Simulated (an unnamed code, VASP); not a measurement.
# Two plane-wave programs on CsPbBr3

Contents of POSCAR:

```
CsPbBr3
1.0
    5.7408542321      0.0000000000      0.0000000000
    0.0000000000      5.9429132838      0.0000000000
    0.0000000000      0.0000000000      5.9429132838
Cs Pb Br
1 1 3
Direct
    0.0000000000      0.0000000000      0.0000000000
    0.5000000000      0.5000000000      0.5000000000
    0.0000000000      0.5000000000      0.5000000000
    0.5000000000      0.0000000000      0.5000000000
    0.5000000000      0.5000000000      0.0000000000
```

The input INCAR.step1:

```
  PREC = Accurate
  ENCUT = 520
  ISMEAR = 0
  SIGMA = 0.01
  LREAL = False
  LASPH = True
  NELM = 60
  NBANDS = 30
  GGA = PE
  ALGO = Normal
  EDIFF = 1E-4
  LWAVE = True
  LCHARG = False
```

INCAR.step2

```
  PREC = Accurate
  ENCUT = 520
  EDIFF = 1E-7
  ISMEAR = 0
  SIGMA = 0.01
  LREAL = False
  LASPH = True
  NELM = 60
  ALGO = Normal
  ISIF = 2
  LWAVE = False
  LCHARG = False
  METAGGA = R2SCAN
  LMIXTAU = True
  NBANDS = 30
  ISTART = 1
```

Contents of KPOINTS:

```
Automatic mesh
0
Gamma
  4 4 4
```

Input for the unnamed code:

```yaml
crystal:
  lattice:
    - [5.7408542321, 0.0, 0.0]
    - [0.0, 5.9429132838, 0.0]
    - [0.0, 0.0, 5.9429132838]
  atoms:
    - { symbol: Cs, position: [0.0, 0.0, 0.0] }
    - { symbol: Pb, position: [0.5, 0.5, 0.5] }
    - { symbol: Br, position: [0.0, 0.5, 0.5] }
    - { symbol: Br, position: [0.5, 0.0, 0.5] }
    - { symbol: Br, position: [0.5, 0.5, 0.0] }
kpoints:
  mp_grid: { grid: [4, 4, 4] }
  band_path:
    path: [[0.0, 0.0, 0.0], [0.0, 0.5, 0.0], [0.5, 0.5, 0.0], [0.5, 0.5, 0.5]]
    npoints: 1
hamiltonian:
  xc: r2scan
scf:
  occupations: { method: fixed }
  n_extra_bands: 5
output:
  forces: true
  stress: true
  eigenvalues: true
  write_density: true
  write_potential: true
  elf: true
  volumetric_format: npy
```

Change from the starting cell: uniaxial_x strain -3.4%.

Alike in both runs: task single point; functional r2SCAN; k mesh 4 × 4 × 4; no spin polarisation.

```csv
,VASP,unnamed code
version,VASP 6.6.1,unnamed code
potentials or method,"VASP PAW PBE potentials, release 64 (Cs_sv, Pb_d, Br)","plane waves, PAW"
plane-wave cutoff (eV),520,500
occupations,"gaussian, width 0.01 eV",fixed
valence electrons in the cell,44,44
```

|  | VASP | unnamed code | unnamed code less VASP |
| --- | --- | --- | --- |
| gap on the k mesh at the Fermi level (eV) | 1.81 | 1.79 | -0.013 |
| pressure (GPa) | 0.9 | 0.9 | 0.00 |
| traceless stress, the component that is largest in VASP (GPa) | 1.24 | 1.23 | -0.004 |

VASP's potentials were made for PBE, not for r2SCAN.

Neither program's run includes spin-orbit coupling.

How long it took:

- unnamed code: 6.4 s of wall time on 4 threads of an Arm Neoverse V1, started by `dft run input.yaml --threads 4 --pin off --max-ram 4608MiB --backend cpu --events-out ev --progress --plain --runs-dir out`.

Each time is that of a single run on a host shared with other jobs, which can slow it. A run may also have computed things that aren't shown. The unnamed code was a development build.
